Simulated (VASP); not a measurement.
Runs of VASP 6.6.1 on Pt. The structure is that of space group Fm-3m (No. 225), or close to it. The cells are those of the table. 

```tsv
task	cell	gap on the mesh (eV)	pressure (GPa)
relaxation of cell and atoms	relaxed from a = 2.772 Å, angles 60.0°, 1 atom	none	-0.1
single point	a = 2.787 Å, angles 60.0°, 1 atom	none	0.7
single point	a = 2.729 Å, angles 60.0°, 1 atom	none	(a)
single point	a = 2.707 Å, angles 60.0°, 1 atom	none	31.3
relaxation of cell and atoms	relaxed to 20 GPa from a = 2.772 Å, angles 60.0°, 1 atom	none	20.1
single point	a = 2.756 Å, angles 60.0°, 1 atom	none	10.9
relaxation of cell and atoms	relaxed to 30 GPa from a = 2.772 Å, angles 60.0°, 1 atom	none	30.0
relaxation of cell and atoms	relaxed to 10 GPa from a = 2.772 Å, angles 60.0°, 1 atom	none	9.9
```

Alike in all rows: level r2SCAN; potentials or basis VASP PAW PBE potentials, release 64 (Pt); no spin polarisation; k mesh 10 × 10 × 10; cutoff (eV) 550; smearing fermi-dirac 0.05 eV.

Task: Fill in the values left out.

Result: (a) 21.1.

Caveats: the PAW data sets were made with another functional, which shifts forces and pressure a little; spin-orbit coupling is left out, which moves the levels of the heavy elements; the cell stands under pressure (at least some runs); the cell is relaxed towards a set pressure, so the run minimises the enthalpy, not the energy (at least some runs).

A k mesh can miss the band edges, and the runs leave out spin-orbit coupling on Pt.

A gap of «none» marks levels without a gap at the run's occupations.

Wall times: r2SCAN single point (4 runs), 44 to 60 s each; r2SCAN cell relaxation (4 runs), 2.8 to 4.8 min each. They ran on one MPI rank of Intel Xeon 8259CL. Launch command: `mpirun -np 1 vasp_std > vasp.out`. Each time covers all that its run computed. The hosts were shared, so the times are rough.
